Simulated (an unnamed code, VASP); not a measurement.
**NaAl in VASP and in the unnamed code**

```
CELL_PARAMETERS angstrom
3.65738 0.00000 0.00000
-1.82869 3.16738 0.00000
0.00000 0.00000 5.04466
ATOMIC_POSITIONS crystal
Na 0.00000 0.00000 0.00000
Na 0.00000 0.00000 0.50000
Al 0.33333 0.66667 0.25000
Al 0.66667 0.33333 0.75000
```

Change from the starting cell: species swapped into the CoTe type (P6_3/mmc, No. 194).

Alike in both runs: task relaxation of cell and atoms; functional PBE; k mesh 6 × 6 × 4; occupations gaussian, width 0.1 eV; no spin polarisation.

|  | VASP | unnamed code |
| --- | --- | --- |
| version | VASP 6.6.1 | unnamed code |
| potentials or method | VASP PAW PBE potentials, release 64 (Na_pv, Al), cutoff 600 eV | scalar-relativistic, plane waves, PAW |
| valence electrons in the cell | 20 | 24 |

VASP gave:

| Property | Result |
| --- | --- |
| gap on the k mesh at the Fermi level, each at its own relaxed structure (eV) | none |
| relaxed volume (Å³/atom) | 29.53 |
| relaxed length of the cell vector where the two differ most in proportion (Å) | 6.303 |

Task: Which values does the unnamed code return?

Result: gap on the k mesh at the Fermi level, each at its own relaxed structure (eV): none; relaxed volume (Å³/atom): 23.26; relaxed length of the cell vector where the two differ most in proportion (Å): 10.440.

A gap of «none» marks a metal or a gap that the smearing closes. One of these differences is far larger than is usual between the two programs; its cause wasn't traced. VASP's potentials hold 20 valence electrons a cell and the unnamed code's 24, so a difference there can come from the potentials and not from the codes.

Noted on VASP's run: the volume moved by over 15 %.

Time and hardware:

|  | VASP | unnamed code |
| --- | --- | --- |
| wall time | not given | 56 s |
| run on | 1 core | 1 thread |
| processor | Intel Xeon 6975P-C (Granite Rapids) | Arm Neoverse V1 |
| launch command | `mpirun -np 1 vasp_std > vasp.out` | `dft run input.yaml --threads 1 --pin off --max-ram 2048MiB --backend cpu --events-out ev --progress --plain --runs-dir out` |

Each time is that of a single run on a host shared with other jobs, which can slow it. The unnamed code's time covers its whole relaxation, of 31 steps. The unnamed code was a development build. These times show the scale of the cost.
